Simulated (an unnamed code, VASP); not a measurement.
## Two plane-wave programs on MgSe

```
Mg Se
1.0
     0.00000    2.93566    2.93566
     2.93566    0.00000    2.93566
     2.93566    2.93566    0.00000
Mg Se
1 1
Direct
  0.00000 0.00000 0.00000
  0.25000 0.25000 0.25000
```

Alike in both runs: functional LDA; k mesh 8 × 8 × 8; occupations gaussian, width 0.02 eV; no spin polarisation.

The unnamed code relaxed the structure, and its values are those at the end. VASP's run is a single point on that final structure, the one shown.

|  | VASP | unnamed code |
| --- | --- | --- |
| version | VASP 6.6.1 | unnamed code |
| potentials or method | VASP PAW LDA potentials, release 64 (Mg, Se), cutoff 600 eV | scalar-relativistic, plane waves, PAW |
| valence electrons in the cell | 8 | 26 |

```tsv
	VASP	unnamed code	unnamed code less VASP
gap on the k mesh at the Fermi level (eV)	2.57	2.55	-0.019
least direct gap on the mesh (eV)	2.57	2.55	-0.019
pressure (GPa)	-0.2	0.0	+0.16
```

LDA's correlation is that of Perdew and Zunger in VASP and of Perdew and Wang (1992) in the unnamed code. VASP's potentials hold 8 valence electrons a cell and the unnamed code's 26, so a difference there can come from the potentials and not from the codes.

Run times:

- unnamed code: 5.7 s of wall time on 4 threads of an Intel Xeon at 2.7 GHz, started by `dft run input.yaml --threads 4 --pin off --max-ram 8192MiB --backend cpu --events-out ev --progress --plain --runs-dir out`.

Each time is that of a single run on a shared host, so it is rough. The unnamed code's time covers its whole relaxation, of 4 steps. The unnamed code was a development build.
